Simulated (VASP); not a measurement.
Set up this calculation in VASP 6.6.1, as the native input.

| Item | Value |
| --- | --- |
| Task | single point |
| Functional | PBE |
| Potentials or basis | VASP PAW PBE potentials, release 64 (Au, Pb_d) |
| Cutoff | 400 eV |
| k mesh | 2 × 2 × 3 |
| Occupations | fermi-dirac, width 0.05 eV |
| Spin | no spin polarisation |
| Dipole correction | no |
| Further INCAR settings | ALGO = Normal; EDIFF = 1e-06; NBANDS = 166 |

The structure of Pb15Au8 (a cell with a defect) lies in POSCAR:

```
Pb15Au8
1.0
   -7.3052554600      7.3052554600      5.6403367600
    7.3052554600     -7.3052554600      5.6403367600
    3.6526277300      3.6526277300     -2.8201683800
Au Pb
8 15
Direct
    0.1301929157      0.1274125886      0.0237311345
    0.3770830001      0.3783773422      0.0074799574
    0.1289599819      0.6189364817     -0.0033484113
    0.3644094077      0.8798063053     -0.0109033832
    0.6074021255      0.1257684551     -0.0512781520
    0.8587053110      0.3569696742     -0.0601714755
    0.6243994890      0.6211439560     -0.0106155083
    0.8765997152      0.8751901820      0.0286464999
    0.3217031590      0.0782044875      0.8037235703
    0.0840826739      0.1790149461      0.5211717812
    0.1695675861      0.4180991413      0.1825317413
    0.4322820726      0.3153490640      0.4981469875
    0.3493753511      0.5951101526      0.8321802069
    0.0696511715      0.6721648035      0.4839384494
    0.1697717619      0.9163734420      0.1793544397
    0.4111798585      0.8188014696      0.4976592564
    0.8276560549      0.0713985180      0.8708028124
    0.6642983901     -0.0048693107      0.2907035916
    0.6689173822      0.4154252202      0.1801223800
    0.9385700306      0.3484272870      0.4882042825
    0.8299601250      0.5741601725      0.8117941984
    0.5792744259      0.6698677670      0.5000614996
    0.9161854730      0.8312923432      0.5115068214
```

These files were run (other wordings do the same):

INCAR

```
PREC = Accurate
ENCUT = 400
EDIFF = 1E-6
ISMEAR = -1
SIGMA = 0.05
LREAL = F
LASPH = T
NELM = 120
ALGO = Normal
ISIF = 2
LWAVE = F
LCHARG = F
GGA = PE
NBANDS = 166
GGA_COMPAT = F
```

KPOINTS

```
Automatic mesh
0
Gamma
  2 2 3
```

Potentials or basis: VASP PAW PBE potentials, release 64 (Au, Pb_d).

Command:

```console
$ cat potpaw_PBE.64/Au/POTCAR potpaw_PBE.64/Pb_d/POTCAR > POTCAR
$ mpirun -np 1 vasp_std > vasp.out
```

Results of the run:

```json
{
  "Pressure": "3.7 GPa",
  "Largest force": "0.586 eV/Å",
  "Band gap on the k mesh": "zero (bands 149 and 150 overlap by 0.43 eV)"
}
```

Caveat: the k points lie up to 0.41 Å⁻¹ apart; spin-orbit coupling is left out, which moves the levels of the heavy elements.

Run time: 34 min on 1 thread of Intel Xeon 8259CL (shared host), peak memory 0.77 GiB.
